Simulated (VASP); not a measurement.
Write the native input for VASP 6.6.1 that does the following.

```yaml
Task: single point
Functional: r2SCAN
Potentials_or_basis: VASP PAW PBE potentials, release 64 (Ti_sv, Al)
Cutoff: 550 eV
k_mesh: 18 × 18 × 10
Occupations: gaussian, width 0.15 eV
Spin: no spin polarisation
Dipole_correction: no
Further_INCAR_settings: ALGO = Normal; EDIFF = 1e-06; NBANDS = 14
```

TiAl:

```
CELL_PARAMETERS angstrom
2.86726 0.00000 0.00000
-1.43363 2.48312 0.00000
0.00000 0.00000 4.67808
ATOMIC_POSITIONS crystal
Ti 0.02382 0.01744 0.00926
Al 0.33333 0.66667 0.50000
```

This cell differs from its parent crystal: all Ti atoms moved +0.075 Å, as atom 1 along Cartesian [1 1 1].

The input as run:

POSCAR

```
TiAl
1.0
    2.8672622327      0.0000000000      0.0000000000
   -1.4336311163      2.4831219328      0.0000000000
    0.0000000000      0.0000000000      4.6780830000
Ti Al
1 1
Direct
    0.0238210755      0.0174382376      0.0092561996
    0.3333333333      0.6666666667      0.5000000000
```

INCAR.step1

```
  PREC = Accurate
  ENCUT = 550
  ISMEAR = 0
  SIGMA = 0.15
  LREAL = False
  LASPH = True
  NELM = 120
  NBANDS = 14
  GGA = PE
  ALGO = Normal
  EDIFF = 1E-5
  LWAVE = True
  LCHARG = False
  GGA_COMPAT = False
```

INCAR.step2

```
  PREC = Accurate
  ENCUT = 550
  EDIFF = 1E-6
  ISMEAR = 0
  SIGMA = 0.15
  LREAL = False
  LASPH = True
  NELM = 120
  ALGO = Normal
  ISIF = 2
  LWAVE = False
  LCHARG = False
  METAGGA = R2SCAN
  LMIXTAU = True
  NBANDS = 14
  ISTART = 1
  GGA_COMPAT = False
```

KPOINTS

```
regular mesh
0
Gamma
  18 18 10
```

Potentials or basis: VASP PAW PBE potentials, release 64 (Ti_sv, Al).

Launch:

```sh
$ cat potpaw_PBE.64/Ti_sv/POTCAR potpaw_PBE.64/Al/POTCAR > POTCAR
$ cp INCAR.step1 INCAR
$ mpirun -np 1 vasp_std > vasp.out
$ cp INCAR.step2 INCAR
$ mpirun -np 1 vasp_std > vasp.out
```

It gave:

The pressure is -0.9 GPa and the largest force is 0.344 eV/Å. The band gap on the k mesh is zero (an odd number of electrons rules out a gap without spin polarisation).

Caveat: the cell differs from its parent crystal (all Ti atoms moved +0.075 Å, as atom 1 along Cartesian [1 1 1]); the PAW data sets were made with another functional, which shifts forces and pressure a little.

Wall time 59 min on 1 thread of Oxide Virtual Turin-like Processor (shared host), peak memory 0.86 GiB.
